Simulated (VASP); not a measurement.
# WS2 (C2/m) in VASP: single point with PBE

Aim: the single point of WS2 with PBE.

All numbers are computed with VASP 6.6.1; they aren't measurements. Logs are shortened: lines on timing, memory, paths and dates and some standing lists are left out, and cuts for length are marked.

**1. The cell of the first run**

The typed cell holds 72 atoms: a = 10.833 Å, b = 10.833 Å, c = 12.165 Å, α = 90.00°, β = 90.00°, γ = 120.00°.

**2. Single point, PBE**

INCAR

```
PREC     = Accurate       # precision mode
ENCUT    = 500            # plane-wave cutoff, eV
EDIFF    = 1E-6           # SCF threshold, eV
ISMEAR   = -1             # smearing method
SIGMA    = 0.01           # smearing width, eV
LREAL    = Auto         
LASPH    = True           # aspherical terms in the spheres
NELM     = 120            # most SCF steps
ALGO     = Normal         # electronic algorithm
ISIF     = 2              # what is computed and relaxed
LWAVE    = False          # write WAVECAR
LCHARG   = False          # write CHGCAR
GGA      = PE             # functional
NBANDS   = 354            # bands
GGA_COMPAT= False
```

KPOINTS

```
Automatic mesh
0
Gamma
  1 1 1
  0.25 0.25 0.25
```

POSCAR

```
WS2
1.0
    9.3812495129      5.4162668230      0.0000000000
   -9.3812494189      5.4162669859      0.0000000000
    0.0000000000      0.0000000000     12.1647637100
W S
24 48
Direct
    0.0001368060      0.3334701393      0.2501292246
    0.1668034727      0.1668034727      0.2501292246
    0.3334701393      0.0001368060      0.2501292246
   -0.0001368060      0.1665298607      0.7498707754
    0.1665298607     -0.0001368060      0.7498707754
    0.3331965273      0.3331965273      0.7498707754
    0.0001368060      0.8334701393      0.2501292246
    0.1668034727      0.6668034727      0.2501292246
    0.3334701393      0.5001368060      0.2501292246
   -0.0001368060      0.6665298607      0.7498707754
    0.1665298607      0.4998631940      0.7498707754
    0.3331965273      0.8331965273      0.7498707754
    0.5001368060      0.3334701393      0.2501292246
    0.6668034727      0.1668034727      0.2501292246
    0.8334701393      0.0001368060      0.2501292246
    0.4998631940      0.1665298607      0.7498707754
    0.6665298607     -0.0001368060      0.7498707754
    0.8331965273      0.3331965273      0.7498707754
    0.5001368060      0.8334701393      0.2501292246
    0.6668034727      0.6668034727      0.2501292246
    0.8334701393      0.5001368060      0.2501292246
    0.4998631940      0.6665298607      0.7498707754
    0.6665298607      0.4998631940      0.7498707754
    0.8331965273      0.8331965273      0.7498707754
   -0.0002055113      0.3331278221      0.6198153593
    0.1664611554      0.1664611554      0.6198153593
    0.3331278221     -0.0002055113      0.6198153593
    0.0002205442      0.1668872109      0.1200369666
    0.1668872109      0.0002205442      0.1200369666
    0.3335538776      0.3335538776      0.1200369666
   -0.0002205442      0.3331127891      0.8799630334
    0.1664461224      0.1664461224      0.8799630334
    0.3331127891     -0.0002205442      0.8799630334
    0.0002055113      0.1668721779      0.3801846407
    0.1668721779      0.0002055113      0.3801846407
    0.3335388446      0.3335388446      0.3801846407
   -0.0002055113      0.8331278221      0.6198153593
    0.1664611554      0.6664611554      0.6198153593
    0.3331278221      0.4997944887      0.6198153593
    0.0002205442      0.6668872109      0.1200369666
    0.1668872109      0.5002205442      0.1200369666
    0.3335538776      0.8335538776      0.1200369666
   -0.0002205442      0.8331127891      0.8799630334
    0.1664461224      0.6664461224      0.8799630334
    0.3331127891      0.4997794558      0.8799630334
    0.0002055113      0.6668721779      0.3801846407
    0.1668721779      0.5002055113      0.3801846407
    0.3335388446      0.8335388446      0.3801846407
    0.4997944887      0.3331278221      0.6198153593
    0.6664611554      0.1664611554      0.6198153593
    0.8331278221     -0.0002055113      0.6198153593
    0.5002205442      0.1668872109      0.1200369666
    0.6668872109      0.0002205442      0.1200369666
    0.8335538776      0.3335538776      0.1200369666
    0.4997794558      0.3331127891      0.8799630334
    0.6664461224      0.1664461224      0.8799630334
    0.8331127891     -0.0002205442      0.8799630334
    0.5002055113      0.1668721779      0.3801846407
    0.6668721779      0.0002055113      0.3801846407
    0.8335388446      0.3335388446      0.3801846407
    0.4997944887      0.8331278221      0.6198153593
    0.6664611554      0.6664611554      0.6198153593
    0.8331278221      0.4997944887      0.6198153593
    0.5002205442      0.6668872109      0.1200369666
    0.6668872109      0.5002205442      0.1200369666
    0.8335538776      0.8335538776      0.1200369666
    0.4997794558      0.8331127891      0.8799630334
    0.6664461224      0.6664461224      0.8799630334
    0.8331127891      0.4997794558      0.8799630334
    0.5002055113      0.6668721779      0.3801846407
    0.6668721779      0.5002055113      0.3801846407
    0.8335388446      0.8335388446      0.3801846407
```

Potentials or basis: VASP PAW PBE potentials, release 64 (W_sv, S).

Run with:

```sh
cat potpaw_PBE.64/W_sv/POTCAR potpaw_PBE.64/S/POTCAR > POTCAR
mpirun -np 1 vasp_std > vasp.out
```

OUTCAR:

```text
PREC = Accurate
   ENCUT = 500
   EDIFF = 1E-6
   ISMEAR = -1
   LREAL = Auto
   LASPH = True
   NELM = 120
   ISIF = 2
   GGA = PE

 ion  position               nearest neighbor table
   1  0.000  0.333  0.250-  60 2.40  34 2.40  28 2.40  54 2.40  47 2.40  41 2.40  14 3.13   9 3.13
                            15 3.13   2 3.13   8 3.13  21 3.13
   2  0.167  0.167  0.250-  34 2.40  35 2.40  28 2.40  29 2.40  36 2.40  30 2.40  13 3.13   9 3.13
                             1 3.13   3 3.13  15 3.13   7 3.13
   3  0.333  0.000  0.250-  35 2.40  48 2.40  29 2.40  42 2.40  58 2.40  52 2.40   7 3.13   8 3.13
                            13 3.13   2 3.13  14 3.13  19 3.13
   4  1.000  0.167  0.750-  26 2.40  25 2.40  31 2.40  32 2.40  51 2.40  57 2.40   6 3.13  17 3.13
                            11 3.13  18 3.13  24 3.13   5 3.13
   5  0.167  1.000  0.750-  27 2.40  26 2.40  33 2.40  32 2.40  37 2.40  43 2.40  16 3.13  10 3.13
                             6 3.13  12 3.13  24 3.13   4 3.13
   6  0.333  0.333  0.750-  49 2.40  39 2.40  55 2.40  45 2.40  26 2.40  32 2.40   4 3.13   5 3.13
                            11 3.13  16 3.13  23 3.13  22 3.13
   7  0.000  0.833  0.250-  72 2.40  46 2.40  40 2.40  66 2.40  35 2.40  29 2.40  20 3.13   3 3.13
                            21 3.13   8 3.13   2 3.13  15 3.13
   8  0.167  0.667  0.250-  46 2.40  47 2.40  40 2.40  41 2.40  48 2.40  42 2.40  19 3.13   3 3.13
                             9 3.13   7 3.13  21 3.13   1 3.13
   9  0.333  0.500  0.250-  47 2.40  36 2.40  41 2.40  30 2.40  70 2.40  64 2.40   1 3.13   2 3.13
[... 86 lines left out ...]
 A1 = (   9.3812495129,   5.4162668230,   0.0000000000)
 A2 = (  -9.3812494189,   5.4162669859,   0.0000000000)
 A3 = (   0.0000000000,   0.0000000000,  12.1647637100)

Analysis of symmetry for initial positions (statically):
=====================================================================
 Subroutine PRICEL returns following result:

  LATTYP: Found a hexagonal cell.
 ALAT       =     3.1270831559
 C/A-ratio  =     3.8901311873

  Lattice vectors:

 A1 = (  -1.5635416005,  -2.7081334397,   0.0000000000)
 A2 = (   3.1270831550,  -0.0000000266,   0.0000000000)
 A3 = (   0.0000000000,   0.0000000000,  12.1647637100)

  12 primitive cells build up your supercell.

 Routine SETGRP: Setting up the symmetry group for a
 hexagonal supercell.

 Subroutine GETGRP returns: Found  4 space group operations
 (whereof  4 operations were pure point group operations)
 out of a pool of 24 trial point group operations.

The static configuration has the point symmetry C_2h.

Analysis of symmetry for dynamics (positions and initial velocities):
=====================================================================
 Subroutine PRICEL returns following result:

  LATTYP: Found a hexagonal cell.
 ALAT       =     3.1270831559
 C/A-ratio  =     3.8901311873

  Lattice vectors:

 A1 = (  -1.5635416005,  -2.7081334397,   0.0000000000)
 A2 = (   3.1270831550,  -0.0000000266,   0.0000000000)
 A3 = (   0.0000000000,   0.0000000000,  12.1647637100)

  12 primitive cells build up your supercell.

 Routine SETGRP: Setting up the symmetry group for a
 hexagonal supercell.

 Subroutine GETGRP returns: Found  4 space group operations
 (whereof  4 operations were pure point group operations)
 out of a pool of 24 trial point group operations.

The dynamic configuration has the point symmetry C_2h.

 Subroutine INISYM returns: Found  4 space group operations
 (whereof  4 operations are pure point group operations),
 and found    12 'primitive' translations

----------------------------------------------------------------------------------------

                                     Primitive cell

  volume of cell :     103.0180

  direct lattice vectors                    reciprocal lattice vectors
[... 40 lines left out ...]
     0.106595609  0.106595609  0.082204638

  Shift w.r.t. Gamma in fractional coordinates (k-lattice)
     0.250000000  0.250000000  0.250000000

 Subroutine IBZKPT returns following result:
 ===========================================

 Found      4 irreducible k-points:

 Following reciprocal coordinates:
            Coordinates               Weight
  0.250000  0.250000  0.250000      2.000000
 -0.250000  0.500000  0.250000      4.000000
  0.500000  0.250000  0.250000      4.000000
 -0.250000 -0.250000  0.250000      2.000000
   k-points           NKPTS =      4   k-points in BZ     NKDIM =      4   number of bands    NBANDS=    354
   number of dos      NEDOS =    301   number of ions     NIONS =     72
   total plane-waves  NPLWV = 576000
   dimension x,y,z NGX =    80 NGY =   80 NGZ =   90
   dimension x,y,z NGXF=   160 NGYF=  160 NGZF=  180
   ions per type =              24  48
   NGX,Y,Z   is equivalent  to a cutoff of  12.28, 12.28, 12.30 a.u.
   NGXF,Y,Z  is equivalent  to a cutoff of  24.56, 24.56, 24.60 a.u.
 SYSTEM =  unknown system
   PREC   = accura    normal or accurate (medium, high low for compatibility)
   ISTART =      0    job   : 0-new  1-cont  2-samecut
   ICHARG =      2    charge: 1-file 2-atom 10-const
   ISPIN  =      1    spin polarized calculation?
   LNONCOLLINEAR =      F non collinear calculations
   LSORBIT =      F    spin-orbit coupling
   LASPH  =      T    aspherical Exc in radial PAW
   ENCUT  =  500.0 eV  36.75 Ry    6.06 a.u.  19.75 19.75 22.18*2*pi/ulx,y,z
   NELM   =    120;   NELMIN=  2; NELMDL= -5     # of ELM steps
   EDIFF  = 0.1E-05   stopping-criterion for ELM
   LREAL  =      T    real-space projection
   EDIFFG = 0.1E-04   stopping-criterion for IOM
   NSW    =      0    number of steps for IOM
[... 5 lines left out ...]
   TEBEG  =    0.0;   TEEND  =   0.0 temperature during run
   PSTRESS=    0.0 pullay stress
   NELECT =     624.0000    total number of electrons
   NUPDOWN=      -1.0000    fix difference up-down
   EMIN   =  10.00;   EMAX   =-10.00  energy-range for DOS
   EFERMI =   0.00;   METHOD = LEGACY
   ISMEAR =    -1;   SIGMA  =   0.01  broadening in eV -4-tet -1-fermi 0-gaus
   EFERMI_NEDOS =   21; number of points for ismear=-14 and -15
   IALGO  =     38    algorithm
   IMIX   =      4    mixing-type and parameters
     AMIX     =   0.40;   BMIX     =  1.00
     AMIX_MAG =   1.60;   BMIX_MAG =  1.00
  volume/ion in A,a.u.               =      17.17       115.87
  Fermi-wavevector in a.u.,A,eV,Ry     =   1.303482  2.463223 23.117171  1.699064
  Thomas-Fermi vector in A             =   2.434481
   LORBIT       =      0    0 simple, 1 ext, 2 COOP (PROOUT), +10 PAW based schemes
   GGA     = PE    functional components
   LHFCALC =     F    Hartree Fock is set to
   AEXX    =    0.0000 exact exchange contribution
   IVDW    =     0    specifies the selected vdW correction
   LEPSILON=     F    determine dielectric tensor
   LRPA    =     F    only Hartree local field effects (RPA)
 non-spin polarized calculation
  energy-cutoff  :      500.00
  volume of cell :     1236.22
 maximum number of plane-waves:     31383
 NGX is ok and might be reduce to    80

 number of electron     624.0000043 magnetization

 Free energy of the ion-electron system (eV)
  ---------------------------------------------------
  ext. energy  EPLUGINS =         0.00000000
  ---------------------------------------------------
  free energy    TOTEN  =      -567.05080466 eV

  energy without entropy =     -567.05080466  energy(sigma->0) =     -567.05080466

 E-fermi :   7.6195     XC(G=0): -11.1617

 val. band max:        7.3126103648   @ k =  -0.2500  -0.2500   0.2500
 cond. band min:       9.3439884354   @ k =   0.5000   0.2500   0.2500
 fundamental gap:      2.0313780706
 Fermi energy:         7.6195016488

 k-point     1 :       0.2500    0.2500    0.2500
  band No.  band energies     occupation
      1     -66.6861      2.00000
      2     -66.6861      2.00000
      3     -66.6824      2.00000
      4     -66.6824      2.00000
      5     -66.6824      2.00000
      6     -66.6824      2.00000
[... 1297 lines left out ...]
    323       9.8327      0.00000
    324       9.8513      0.00000
 [bands above 324 left out]

------------------------ aborting loop because EDIFF is reached ----------------------------------------

  FORCE on cell =-STRESS in cart. coord.  units (eV):
  Direction    XX          YY          ZZ          XY          YZ          ZX
  --------------------------------------------------------------------------------------
  -------------------------------------------------------------------------------------
  Total       50.9436045     50.7139075     34.4389802     -0.0000000      0.0740830      0.0000000
  in kB       66.0246088     65.7269139     44.6340658     -0.0000000      0.0960140      0.0000000
  external PRESSURE =      58.7951962 kB  Pullay stress =       0.0000000 kB

 VOLUME and BASIS-vectors are now :
 -----------------------------------------------------------------------------
  energy-cutoff  :      500.00
  volume of cell :     1236.22
      direct lattice vectors                 reciprocal lattice vectors
     9.381249513  5.416266823  0.000000000     0.053297805  0.092314505  0.000000000
    -9.381249419  5.416266986  0.000000000    -0.053297804  0.092314506  0.000000000
     0.000000000  0.000000000 12.164763710     0.000000000  0.000000000  0.082204638

 POSITION                                       TOTAL-FORCE (eV/Angst)
 -----------------------------------------------------------------------------------
     -3.12708      1.80690      3.04276         0.000000      0.017570     -0.008408
      0.00000      1.80690      3.04276         0.000000      0.017570     -0.008408
      3.12708      1.80690      3.04276         0.000000      0.017570     -0.008408
      7.81771      6.31750      9.12200        -0.000000     -0.017570      0.008408
     -7.81771      6.31750      9.12200        -0.000000     -0.017570      0.008408
      0.00000      3.60936      9.12200        -0.000000     -0.017570      0.008408
[... 64 lines left out ...]
      1.56354      6.32120      4.62486        -0.000000     -0.008462      0.000378
      0.00000      9.02934      4.62486        -0.000000     -0.008462      0.000378
 -----------------------------------------------------------------------------------
    total drift:                               -0.000000      0.000000     -0.000000

  FREE ENERGIE OF THE ION-ELECTRON SYSTEM (eV)
  ---------------------------------------------------
  free  energy   TOTEN  =      -567.0508046589 eV

  energy  without entropy=     -567.0508046589  energy(sigma->0) =     -567.05080466
```

Run time: 2 h. Hardware: 1 thread of AMD EPYC 7R13, shared host; peak memory 1.7 GiB.

What came out:

```
Free energy            : -567.0508 eV
Pressure               : 5.9 GPa
Largest force          : 0.019 eV/Å
Band gap on the k mesh : 2.03 eV
```

Forces in eV/Å, atoms in the order of the input:
```
W    0.000  0.018 -0.008
W    0.000  0.018 -0.008
W    0.000  0.018 -0.008
W    0.000 -0.018  0.008
W    0.000 -0.018  0.008
W    0.000 -0.018  0.008
W    0.000  0.018 -0.008
W    0.000  0.018 -0.008
W    0.000  0.018 -0.008
W    0.000 -0.018  0.008
W    0.000 -0.018  0.008
W    0.000 -0.018  0.008
W    0.000  0.018 -0.008
W    0.000  0.018 -0.008
W    0.000  0.018 -0.008
W    0.000 -0.018  0.008
W    0.000 -0.018  0.008
W    0.000 -0.018  0.008
W    0.000  0.018 -0.008
W    0.000  0.018 -0.008
W    0.000  0.018 -0.008
W    0.000 -0.018  0.008
W    0.000 -0.018  0.008
W    0.000 -0.018  0.008
S    0.000  0.008  0.000
S    0.000  0.008  0.000
S    0.000  0.008  0.000
S    0.000 -0.010  0.003
S    0.000 -0.010  0.003
S    0.000 -0.010  0.003
S    0.000  0.010 -0.003
S    0.000  0.010 -0.003
S    0.000  0.010 -0.003
S    0.000 -0.008  0.000
S    0.000 -0.008  0.000
S    0.000 -0.008  0.000
S    0.000  0.008  0.000
S    0.000  0.008  0.000
S    0.000  0.008  0.000
S    0.000 -0.010  0.003
S    0.000 -0.010  0.003
S    0.000 -0.010  0.003
S    0.000  0.010 -0.003
S    0.000  0.010 -0.003
S    0.000  0.010 -0.003
S    0.000 -0.008  0.000
S    0.000 -0.008  0.000
S    0.000 -0.008  0.000
S    0.000  0.008  0.000
S    0.000  0.008  0.000
S    0.000  0.008  0.000
S    0.000 -0.010  0.003
S    0.000 -0.010  0.003
S    0.000 -0.010  0.003
S    0.000  0.010 -0.003
S    0.000  0.010 -0.003
S    0.000  0.010 -0.003
S    0.000 -0.008  0.000
S    0.000 -0.008  0.000
S    0.000 -0.008  0.000
S    0.000  0.008  0.000
S    0.000  0.008  0.000
S    0.000  0.008  0.000
S    0.000 -0.010  0.003
S    0.000 -0.010  0.003
S    0.000 -0.010  0.003
S    0.000  0.010 -0.003
S    0.000  0.010 -0.003
S    0.000  0.010 -0.003
S    0.000 -0.008  0.000
S    0.000 -0.008  0.000
S    0.000 -0.008  0.000
```

Caveat: the cell stands under pressure; spin-orbit coupling is left out, which moves the levels of the heavy elements; a shifted mesh leaves out Γ, where band edges can lie; this functional lacks dispersion, which binds layers or chains, so the pressure and a relaxed spacing across them are unreliable. A k mesh can miss the band edges.
